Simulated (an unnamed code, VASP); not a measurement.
One calculation of ZnSe, two programs

Contents of INCAR:

```
ALGO = Normal
EDIFF = 1E-6
ENCUT = 500
GGA = PE
GGA_COMPAT = False
ISIF = 2
ISMEAR = 0
LASPH = True
LCHARG = False
LREAL = False
LWAVE = False
NBANDS = 16
NELM = 120
PREC = Accurate
SIGMA = 0.05
```

KPOINTS

```
k-points
0
Gamma
  8 8 8
```

The input POSCAR:

```
ZnSe
1.0
    0.0000000000      2.8664284766      2.8664284766
    2.8664284766      0.0000000000      2.8664284766
    2.8664284766      2.8664284766      0.0000000000
Zn Se
1 1
Direct
    0.0000000000      0.0000000000      0.0000000000
    0.7500000000      0.7500000000      0.7500000000
```

Input for the unnamed code:

```yaml
crystal:
  lattice:
    - [0.0, 2.8664284766, 2.8664284766]
    - [2.8664284766, 0.0, 2.8664284766]
    - [2.8664284766, 2.8664284766, 0.0]
  atoms:
    - { symbol: Zn, position: [0.0, 0.0, 0.0] }
    - { symbol: Se, position: [0.75, 0.75, 0.75] }
basis:
  ecutwfc: 420
  ecutrho_ratio: 4
kpoints:
  mp_grid: { grid: [8, 8, 8] }
hamiltonian:
  xc: pbe
scf:
  occupations: { method: gaussian, width: 0.05 }
output:
  forces: true
  stress: true
  eigenvalues: true
```

Alike in both runs: task single point; functional PBE; k mesh 8 × 8 × 8; occupations gaussian, width 0.05 eV; no spin polarisation.

|  | VASP | unnamed code |
| --- | --- | --- |
| version | VASP 6.6.1 | unnamed code |
| potentials or method | VASP PAW PBE potentials, release 64 (Zn, Se) | scalar-relativistic, plane waves, PAW |
| plane-wave cutoff (eV) | 500 | 420 |
| valence electrons in the cell | 18 | 28 |

```csv
,VASP,unnamed code,unnamed code less VASP
gap on the k mesh at the Fermi level (eV),1.15,1.15,-0.001
least direct gap on the mesh (eV),1.15,1.15,-0.001
pressure (GPa),0.2,0.0,-0.20
```

VASP's potentials hold 18 valence electrons a cell and the unnamed code's 28, so a difference there can come from the potentials and not from the codes.

Cost of the runs:

|  | unnamed code | VASP |
| --- | --- | --- |
| wall time | 1.3 s | not given |
| run on | 8 threads | 1 core |
| processor | not recorded | AMD EPYC 9R45 (Zen 5) |
| launch command | `dft run input.yaml --threads 8 --pin off --max-ram 12288MiB --backend cpu --events-out ev --progress --plain --runs-dir out` | `mpirun -np 1 vasp_std > vasp.out` |

Each time is that of a single run on a host shared with other jobs, which can slow it. A run may also have computed things that aren't shown. The unnamed code was a development build.
